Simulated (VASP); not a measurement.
A run of VASP 6.6.1 is set up as follows.

INCAR

```
PREC = Accurate
ENCUT = 600
EDIFF = 1E-6
ISMEAR = -1
SIGMA = 0.1
LREAL = F
LASPH = T
NELM = 120
ALGO = Normal
ISIF = 2
LWAVE = F
LCHARG = F
NBANDS = 12
GGA_COMPAT = F
```

File KPOINTS:

```
regular mesh
0
Gamma
  15 15 15
```

The input POSCAR:

```
Cu
1.0
    0.0000000000      1.7586975117      1.7586975117
    1.7586975117      0.0000000000      1.7586975117
    1.7586975117      1.7586975117      0.0000000000
Cu
1
Direct
    0.0000000000      0.0000000000      0.0000000000
```

Potentials or basis: VASP PAW LDA potentials, release 64 (Cu).

The run is started by

```console
$ cat potpaw_LDA.64/Cu/POTCAR > POTCAR
$ mpirun -np 1 vasp_std > vasp.out
```

(1) What does it give for the band gap on the k mesh?

(2) Estimate the pressure.

Results:

(1) zero (an odd number of electrons rules out a gap without spin polarisation).

(2) 1.0 GPa.

The LDA single point behind this took 29 s of wall time on one MPI rank of Intel Xeon 8481C. The host was shared with other jobs.
